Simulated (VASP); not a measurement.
# OsI (P1) in VASP: further runs

The runs below take OsI through single point, with PBEsol, PBE.

Everything below comes from runs of VASP 6.6.1. Logs are shortened: lines on timing, memory, paths and dates and some standing lists are left out, and cuts for length are marked.

## Step 1: The cell of the first run

The typed cell holds 2 atoms: a = 3.407 Å, b = 3.407 Å, c = 5.470 Å, α = 90.00°, β = 90.00°, γ = 110.04°.

## Step 2: Single point, PBEsol

INCAR reads:

```
PREC = Accurate
ENCUT = 600
EDIFF = 1E-6
ISMEAR = 1
SIGMA = 0.1
LREAL = F
LASPH = T
NELM = 120
ALGO = Normal
ISIF = 2
LWAVE = F
LCHARG = F
GGA = PS
NBANDS = 14
GGA_COMPAT = F
```

KPOINTS reads:

```
regular mesh
0
Gamma
  6 6 4
```

POSCAR reads:

```
OsI
1.0
    1.9529164700     -2.7912443400      0.0000000000
    1.9529164700      2.7912443400      0.0000000000
    0.0000000000      0.0000000000      5.4703896700
Os I
1 1
Direct
    0.4822850000      0.4844270000      0.4947120000
   -0.0100520000     -0.0221630000      0.0065830000
```

Potentials or basis: VASP PAW PBE potentials, release 64 (Os, I).

Started as:

```sh
$ cat potpaw_PBE.64/Os/POTCAR potpaw_PBE.64/I/POTCAR > POTCAR
$ mpirun -np 1 vasp_std > vasp.out
```

OUTCAR:

```text
PREC = Accurate
   ENCUT = 600
   EDIFF = 1E-6
   ISMEAR = 1
   LREAL = F
   LASPH = T
   NELM = 120
   ISIF = 2
   GGA = PS

 ion  position               nearest neighbor table
   1  0.482  0.484  0.495-   2 3.31   2 3.31   2 3.41   2 3.42
   2  0.990  0.978  0.007-   1 3.31   1 3.31   1 3.41   1 3.42

  LATTYP: Found a base centered orthorhombic cell.
 ALAT       =     3.9058329400
 B/A-ratio  =     1.4292697014
 C/A-ratio  =     1.4005692906

  Lattice vectors:

 A1 = (   1.9529164700,  -2.7912443400,   0.0000000000)
 A2 = (   1.9529164700,   2.7912443400,   0.0000000000)
 A3 = (   0.0000000000,   0.0000000000,   5.4703896700)

Analysis of symmetry for initial positions (statically):
=====================================================================
 Subroutine PRICEL returns:
 Original cell was already a primitive cell.

 Routine SETGRP: Setting up the symmetry group for a
 base centered orthorhombic supercell.

 Subroutine GETGRP returns: Found  1 space group operations
 (whereof  1 operations were pure point group operations)
 out of a pool of  8 trial point group operations.

The static configuration has the point symmetry C_1 .

Analysis of symmetry for dynamics (positions and initial velocities):
=====================================================================
 Subroutine PRICEL returns:
 Original cell was already a primitive cell.

 Routine SETGRP: Setting up the symmetry group for a
 base centered orthorhombic supercell.

 Subroutine GETGRP returns: Found  1 space group operations
 (whereof  1 operations were pure point group operations)
 out of a pool of  8 trial point group operations.

The dynamic configuration has the point symmetry C_1 .

 Subroutine INISYM returns: Found  1 space group operations
 (whereof  1 operations are pure point group operations),
 and found     1 'primitive' translations

----------------------------------------------------------------------------------------

                                     Primitive cell

  volume of cell :      59.6389

  direct lattice vectors                    reciprocal lattice vectors
     1.952916470 -2.791244340  0.000000000     0.256027335 -0.179131577  0.000000000
     1.952916470  2.791244340  0.000000000     0.256027335  0.179131577  0.000000000
     0.000000000  0.000000000  5.470389670     0.000000000  0.000000000  0.182802334

  length of vectors
     3.406600608  3.406600608  5.470389670     0.312470988  0.312470988  0.182802334

  position of ions in fractional coordinates (direct lattice)
     0.482285000  0.484427000  0.494712000
     0.989948000  0.977837000  0.006583000

  ion indices of the primitive-cell ions
   primitive index   ion index
                 1           1
                 2           2

----------------------------------------------------------------------------------------

 KPOINTS: regular mesh

Automatic generation of k-mesh.
 Grid dimensions read from file:
 generate k-points for:    6    6    4

 Generating k-lattice:

  Cartesian coordinates                     Fractional coordinates (reciprocal lattice)
     0.042671223 -0.029855263  0.000000000     0.166666667  0.000000000  0.000000000
     0.042671223  0.029855263  0.000000000     0.000000000  0.166666667  0.000000000
     0.000000000  0.000000000  0.045700584     0.000000000  0.000000000  0.250000000

  Length of vectors
     0.052078498  0.052078498  0.045700584

  Shift w.r.t. Gamma in fractional coordinates (k-lattice)
     0.000000000  0.000000000  0.000000000

 Subroutine IBZKPT returns following result:
 ===========================================

 Found     76 irreducible k-points:

 Following reciprocal coordinates:
            Coordinates               Weight
  0.000000  0.000000  0.000000      1.000000
  0.166667  0.000000  0.000000      2.000000
  0.000000  0.166667  0.000000      2.000000
  0.333333 -0.000000  0.000000      2.000000
 -0.000000  0.333333  0.000000      2.000000
  0.500000  0.000000  0.000000      1.000000
[... 16 lines left out ...]
 -0.166667  0.000000  0.250000      2.000000
  0.000000  0.166667 -0.250000      2.000000
 [... further k-points ...]
   k-points           NKPTS =     76   k-points in BZ     NKDIM =     76   number of bands    NBANDS=     14
   number of dos      NEDOS =    301   number of ions     NIONS =      2
   total plane-waves  NPLWV =  37632
   dimension x,y,z NGX =    28 NGY =   28 NGZ =   48
   dimension x,y,z NGXF=    56 NGYF=   56 NGZF=   96
   ions per type =               1   1
   NGX,Y,Z   is equivalent  to a cutoff of  13.66, 13.66, 14.59 a.u.
   NGXF,Y,Z  is equivalent  to a cutoff of  27.33, 27.33, 29.17 a.u.
 SYSTEM =  unknown system
   PREC   = accura    normal or accurate (medium, high low for compatibility)
   ISTART =      0    job   : 0-new  1-cont  2-samecut
   ICHARG =      2    charge: 1-file 2-atom 10-const
   ISPIN  =      1    spin polarized calculation?
   LNONCOLLINEAR =      F non collinear calculations
   LSORBIT =      F    spin-orbit coupling
   LASPH  =      T    aspherical Exc in radial PAW
   ENCUT  =  600.0 eV  44.10 Ry    6.64 a.u.   6.80  6.80 10.93*2*pi/ulx,y,z
   NELM   =    120;   NELMIN=  2; NELMDL= -5     # of ELM steps
   EDIFF  = 0.1E-05   stopping-criterion for ELM
   LREAL  =      F    real-space projection
   EDIFFG = 0.1E-04   stopping-criterion for IOM
   NSW    =      0    number of steps for IOM
   IBRION =     -1    ionic relax: 0-MD 1-quasi-New 2-CG
   NFREE  =      0    steps in history (QN), initial steepest desc. (CG)
   ISIF   =      2    stress and relaxation
   ISYM   =      2    0-nonsym 1-usesym 2-fastsym
   POTIM  = 0.5000    time-step for ionic-motion
   TEBEG  =    0.0;   TEEND  =   0.0 temperature during run
   PSTRESS=    0.0 pullay stress
   NELECT =      15.0000    total number of electrons
   NUPDOWN=      -1.0000    fix difference up-down
   EMIN   =  10.00;   EMAX   =-10.00  energy-range for DOS
   EFERMI =   0.00;   METHOD = LEGACY
   ISMEAR =     1;   SIGMA  =   0.10  broadening in eV -4-tet -1-fermi 0-gaus
   EFERMI_NEDOS =   21; number of points for ismear=-14 and -15
   IALGO  =     38    algorithm
   IMIX   =      4    mixing-type and parameters
     AMIX     =   0.40;   BMIX     =  1.00
     AMIX_MAG =   1.60;   BMIX_MAG =  1.00
  volume/ion in A,a.u.               =      29.82       201.23
  Fermi-wavevector in a.u.,A,eV,Ry     =   1.033385  1.952814 14.529441  1.067884
  Thomas-Fermi vector in A             =   2.167629
   LORBIT       =      0    0 simple, 1 ext, 2 COOP (PROOUT), +10 PAW based schemes
   GGA     = PS    functional components
   LHFCALC =     F    Hartree Fock is set to
   AEXX    =    0.0000 exact exchange contribution
   IVDW    =     0    specifies the selected vdW correction
   LEPSILON=     F    determine dielectric tensor
   LRPA    =     F    only Hartree local field effects (RPA)
 non-spin polarized calculation
 Methfessel and Paxton  Order N= 1 SIGMA  =   0.10
  energy-cutoff  :      600.00
  volume of cell :       59.64
 maximum number of plane-waves:      2012
   NGX = 13   NGY = 13   NGZ = 21

 number of electron      14.9999999 magnetization

 Free energy of the ion-electron system (eV)
  ---------------------------------------------------
  ext. energy  EPLUGINS =         0.00000000
  ---------------------------------------------------
  free energy    TOTEN  =        -7.81914752 eV

  energy without entropy =       -7.82298439  energy(sigma->0) =       -7.82042648

 E-fermi :   4.1547     XC(G=0): -10.0756

 val. band max:        4.1474421120   @ k =  -0.0000   0.3333  -0.2500
 cond. band min:       4.1564442469   @ k =   0.1667  -0.1667   0.2500
 fundamental gap:      0.0090021349
 Fermi energy:         4.1547319973

 k-point     1 :       0.0000    0.0000    0.0000
  band No.  band energies     occupation
      1      -9.8411      2.00000
      2       0.0000      2.00000
      3       0.6370      2.00000
      4       2.7750      2.00000
      5       3.7042      2.00000
      6       3.7516      2.00000
      7       3.9844      2.03680
      8       4.0283      2.07045
      9       4.3927     -0.00390
     10       4.8503     -0.00000
     11      11.3221      0.00000
     12      12.1429      0.00000
     13      12.3973      0.00000
     14      15.2742      0.00000

 k-point     2 :       0.1667    0.0000    0.0000
  band No.  band energies     occupation
      1      -9.5902      2.00000
      2       0.1246      2.00000
      3       1.0018      2.00000
      4       2.0265      2.00000
      5       2.8704      2.00000
      6       3.9282      2.00620
      7       4.0777      1.96430
      8       4.2817     -0.07034
      9       4.3083     -0.05208
     10       4.6655     -0.00000
     11      11.1536      0.00000
     12      11.5666      0.00000
     13      12.8569      0.00000
     14      14.5799      0.00000

 k-point     3 :       0.0000    0.1667    0.0000
  band No.  band energies     occupation
      1      -9.5902      2.00000
      2       0.1246      2.00000
      3       1.0018      2.00000
      4       2.0265      2.00000
      5       2.8703      2.00000
      6       3.9282      2.00620
      7       4.0777      1.96415
      8       4.2817     -0.07033
      9       4.3084     -0.05199
     10       4.6655     -0.00000
     11      11.1534      0.00000
     12      11.5664      0.00000
     13      12.8573      0.00000
     14      14.5795      0.00000
[... 324 lines left out ...]
 k-point    23 :      -0.1667    0.0000    0.2500
  band No.  band energies     occupation
      1      -9.5598      2.00000
      2      -0.8607      2.00000
      3       2.0255      2.00000
      4       2.1097      2.00000
      5       2.9597      2.00000
      6       3.6997      2.00000
      7       3.9899      2.04168
      8       4.1568      0.96448
      9       4.5034     -0.00001
     10       5.4422     -0.00000
     11      10.1009      0.00000
     12      11.5835      0.00000
     13      12.9085      0.00000
     14      13.7141      0.00000

 k-point    24 :       0.0000    0.1667   -0.2500
  band No.  band energies     occupation
      1      -9.5598      2.00000
      2      -0.8608      2.00000
      3       2.0266      2.00000
      4       2.1076      2.00000
      5       2.9601      2.00000
      6       3.7013      2.00000
      7       3.9908      2.04251
      8       4.1565      0.96956
      9       4.5027     -0.00001
     10       5.4414     -0.00000
     11      10.0993      0.00000
     12      11.5856      0.00000
     13      12.9031      0.00000
     14      13.7173      0.00000

 [... further k-points ...]
[... 5 lines left out ...]
  --------------------------------------------------------------------------------------
  -------------------------------------------------------------------------------------
  Total       -8.8152128     -5.1311712     -7.8821599      0.0003792      0.0234721     -0.0004084
  in kB     -236.8173946   -137.8469961   -211.7512787      0.0101882      0.6305689     -0.0109719
  external PRESSURE =    -195.4718898 kB  Pullay stress =       0.0000000 kB

 VOLUME and BASIS-vectors are now :
 -----------------------------------------------------------------------------
  energy-cutoff  :      600.00
  volume of cell :       59.64
      direct lattice vectors                 reciprocal lattice vectors
     1.952916470 -2.791244340  0.000000000     0.256027335 -0.179131577  0.000000000
     1.952916470  2.791244340  0.000000000     0.256027335  0.179131577  0.000000000
     0.000000000  0.000000000  5.470389670     0.000000000  0.000000000  0.182802334

 POSITION                                       TOTAL-FORCE (eV/Angst)
 -----------------------------------------------------------------------------------
      1.88791      0.00598      2.70627        -0.004069      0.042588     -0.214630
      3.84292     -0.03380      0.03601         0.004069     -0.042588      0.214630
 -----------------------------------------------------------------------------------
    total drift:                                0.000033      0.000071     -0.000130

  FREE ENERGIE OF THE ION-ELECTRON SYSTEM (eV)
  ---------------------------------------------------
  free  energy   TOTEN  =        -7.8191475219 eV

  energy  without entropy=       -7.8229843943  energy(sigma->0) =       -7.82042648
```

Wall time 79 s (1 thread of Intel Xeon (Emerald Rapids), shared host); peak memory 0.24 GiB.

What came out:

| Item | Value |
| --- | --- |
| Free energy | -7.8191 eV |
| Pressure | -19.5 GPa |
| Largest force | 0.219 eV/Å |
| Band gap on the k mesh | zero (an odd number of electrons rules out a gap without spin polarisation) |

Forces on the atoms (eV/Å):
```
Os  -0.004  0.043 -0.215
I    0.004 -0.043  0.215
```

Stress tensor (GPa, compression positive):
```
-23.68   0.00   0.00
  0.00 -13.78   0.06
  0.00   0.06 -21.18
```

Levels at points of the mesh, in eV from the Fermi level:
| k point | band 4 | band 5 | band 6 | band 7 | band 8 | band 9 | band 10 | band 11 | band 12 | band 13 |
| --- | --- | --- | --- | --- | --- | --- | --- | --- | --- | --- |
| (0.00, 0.00, 0.00) | -1.38 | -0.45 | -0.40 | -0.17 | -0.13 | 0.24 | 0.70 | 7.17 | 7.99 | 8.24 |
| (0.50, 0.00, 0.00) | -2.08 | -0.51 | -0.13 | 0.15 | 0.98 | 1.08 | 1.77 | 2.76 | 3.26 | 5.99 |
| (0.00, 0.50, 0.00) | -2.08 | -0.51 | -0.13 | 0.15 | 0.98 | 1.08 | 1.77 | 2.76 | 3.26 | 5.99 |
| (0.50, 0.50, 0.00) | -2.17 | -1.83 | -1.37 | -0.78 | -0.56 | 0.89 | 2.93 | 3.14 | 6.21 | 7.11 |
| (0.00, 0.00, 0.50) | -1.37 | -1.25 | -0.18 | 0.18 | 0.76 | 1.09 | 2.21 | 4.00 | 6.74 | 7.72 |
| (0.50, 0.00, 0.50) | -2.37 | -1.00 | -0.87 | -0.25 | -0.05 | 0.20 | 1.94 | 4.14 | 6.81 | 8.13 |
| (0.00, 0.50, 0.50) | -2.37 | -1.00 | -0.87 | -0.25 | -0.05 | 0.20 | 1.94 | 4.14 | 6.81 | 8.13 |
| (0.50, 0.50, 0.50) | -2.98 | -1.07 | -0.50 | 0.21 | 0.89 | 0.91 | 1.49 | 3.63 | 4.14 | 5.78 |

Caveat: the stress differs along the axes, from -24 to -14 GPa; the PAW data sets were made with another functional, which shifts forces and pressure a little; spin-orbit coupling is left out, which moves the levels of the heavy elements; an odd number of electrons without spin polarisation forces a metal; a magnetic or distorted state may lie lower.

## Step 3: Single point, PBE

INCAR reads:

```
ALGO = Normal
EDIFF = 1E-6
ENCUT = 600
GGA = PE
GGA_COMPAT = F
ISIF = 2
ISMEAR = -1
LASPH = T
LCHARG = F
LREAL = F
LWAVE = F
NBANDS = 14
NELM = 120
PREC = Accurate
SIGMA = 0.05
```

KPOINTS reads:

```
k-points
0
Gamma
  6 6 4
```

POSCAR is that of step 2.

Potentials or basis: VASP PAW PBE potentials, release 64 (Os, I).

Started as:

```sh
$ cat potpaw_PBE.64/Os/POTCAR potpaw_PBE.64/I/POTCAR > POTCAR
$ mpirun -np 1 vasp_std > vasp.out
```

It took 44 s on 1 thread of Intel Xeon 8481C, shared host; peak memory 0.24 GiB.

Results (log left out):

| Item | Value |
| --- | --- |
| Free energy | -7.0175 eV |
| Pressure | -16.2 GPa |
| Largest force | 0.205 eV/Å |
| Band gap on the k mesh | zero (an odd number of electrons rules out a gap without spin polarisation) |

Forces on the atoms (eV/Å):
```
Os  -0.004  0.040 -0.201
I    0.004 -0.040  0.201
```

Stress tensor (GPa, compression positive):
```
-20.10   0.00   0.00
  0.00 -10.39   0.06
  0.00   0.06 -18.03
```

Levels at points of the mesh, in eV from the Fermi level:
```tsv
k point	band 4	band 5	band 6	band 7	band 8	band 9	band 10	band 11	band 12	band 13
(0.00, 0.00, 0.00)	-1.37	-0.44	-0.42	-0.16	-0.14	0.22	0.68	7.24	8.01	8.28
(0.50, 0.00, 0.00)	-2.07	-0.52	-0.15	0.15	0.97	1.07	1.82	2.78	3.32	6.04
(0.00, 0.50, 0.00)	-2.07	-0.52	-0.15	0.15	0.97	1.07	1.82	2.78	3.32	6.04
(0.50, 0.50, 0.00)	-2.17	-1.82	-1.37	-0.78	-0.55	0.89	2.97	3.17	6.26	7.14
(0.00, 0.00, 0.50)	-1.36	-1.26	-0.17	0.17	0.74	1.07	2.21	4.07	6.81	7.74
(0.50, 0.00, 0.50)	-2.35	-1.00	-0.87	-0.26	-0.06	0.21	1.95	4.16	6.86	8.17
(0.00, 0.50, 0.50)	-2.35	-1.00	-0.87	-0.26	-0.06	0.21	1.95	4.16	6.86	8.17
(0.50, 0.50, 0.50)	-2.99	-1.06	-0.51	0.20	0.89	0.91	1.53	3.71	4.17	5.81
```

Caveat: the stress differs along the axes, from -20 to -10 GPa; spin-orbit coupling is left out, which moves the levels of the heavy elements; an odd number of electrons without spin polarisation forces a metal; a magnetic or distorted state may lie lower.

The gap in the log of VASP goes by the Fermi energy; the results here count the filled bands.